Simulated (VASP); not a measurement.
Write the native input for VASP 6.6.1 that does the following.

| Property | Result |
| --- | --- |
| Task | single point |
| Functional | PBEsol |
| Potentials or basis | VASP PAW PBE potentials, release 64 (Co, O) |
| Cutoff | 520 eV |
| k mesh | 18 × 18 × 18 |
| Occupations | gaussian, width 0.1 eV |
| Spin | no spin polarisation |
| Dipole correction | no |
| Further INCAR settings | ALGO = Normal; EDIFF = 1e-07; NBANDS = 14 |

The structure of CoO lies in POSCAR:

```
CoO
1.0
    1.4272256425      0.8240091089      2.3303045136
   -1.4272256425      0.8240091089      2.3303045136
    0.0000000000     -1.6480182178      2.3303045136
Co O
1 1
Direct
    0.0000000000      0.0000000000      0.0000000000
    0.5000000000      0.5000000000      0.5000000000
```

The input as run:

INCAR

```
SYSTEM = CoO
  ALGO = Normal
  EDIFF = 1E-7
  ENCUT = 520
  GGA = PS
  ISIF = 2
  ISMEAR = 0
  LASPH = .True.
  LCHARG = .False.
  LREAL = .False.
  LWAVE = .False.
  NBANDS = 14
  NELM = 60
  PREC = Accurate
  SIGMA = 0.1
```

KPOINTS

```
k-points
0
Gamma
  18 18 18
  0 0 0
```

Potentials or basis: VASP PAW PBE potentials, release 64 (Co, O).

Command:

```console
$ cat potpaw_PBE.64/Co/POTCAR potpaw_PBE.64/O/POTCAR > POTCAR
$ mpirun -np 1 vasp_std > vasp.out
```

Results of the run:

```
Pressure               : 0.1 GPa
Band gap on the k mesh : zero (an odd number of electrons rules out a gap without spin polarisation)
```

Caveat: the PAW data sets were made with another functional, which shifts forces and pressure a little; an odd number of electrons without spin polarisation forces a metal; a magnetic or distorted state may lie lower; the run has no spin polarisation; semilocal functionals often make such compounds metallic where correlation or magnetic order opens a gap, which also shifts bond lengths.

Run time: 70 s on 1 thread of Intel(R) Xeon(R) 6975P-C (Granite Rapids), with other jobs on the host, peak memory 0.25 GiB.
